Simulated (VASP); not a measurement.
**CsBa3: single point with PBE**

The system is CsBa3.

```
CELL_PARAMETERS angstrom
6.60437 0.00000 0.00000
0.00000 6.60437 0.00000
0.00000 0.00000 6.60437
ATOMIC_POSITIONS crystal
Cs 0.00000 0.00000 0.00000
Ba 0.00000 0.50000 0.50000
Ba 0.50000 0.00000 0.50000
Ba 0.50000 0.50000 0.00000
```

```yaml
Program: VASP 6.6.1
Task: single point
Functional: PBE
Potentials_or_basis: VASP PAW PBE potentials, release 64 (Cs_sv, Ba_sv)
Cutoff: 500 eV
k_mesh: 2 × 2 × 2
Occupations: fermi-dirac, width 0.16 eV
Spin: no spin polarisation
```

| Property | Result |
| --- | --- |
| Pressure | 0.2 GPa |
| Band gap on the k mesh | zero (an odd number of electrons rules out a gap without spin polarisation) |

Levels at points of the mesh, in eV from the Fermi level:
```csv
k point,band 16,band 17,band 18,band 19,band 20,band 21,band 22,band 23,band 24,band 25
"(0.00, 0.00, 0.00)",-9.71,-2.50,-0.53,-0.50,-0.50,0.09,0.09,0.09,1.89,1.89
"(0.50, 0.00, 0.00)",-9.72,-1.47,-1.22,0.06,0.24,0.52,0.76,0.76,0.84,0.84
"(0.50, 0.50, 0.00)",-9.72,-0.62,-0.55,-0.55,-0.18,0.60,0.83,0.83,0.94,0.94
"(0.50, 0.50, 0.50)",-9.72,-0.80,-0.80,-0.80,-0.42,0.72,1.11,1.11,1.11,1.40
```

Wall time 34 s on 1 thread of Intel Xeon 8481C (shared host), peak memory 0.32 GiB.

Caveat: the k points lie up to 0.48 Å⁻¹ apart, too coarse for converged energies and pressures of a metal; spin-orbit coupling is left out, which moves the levels of the heavy elements.
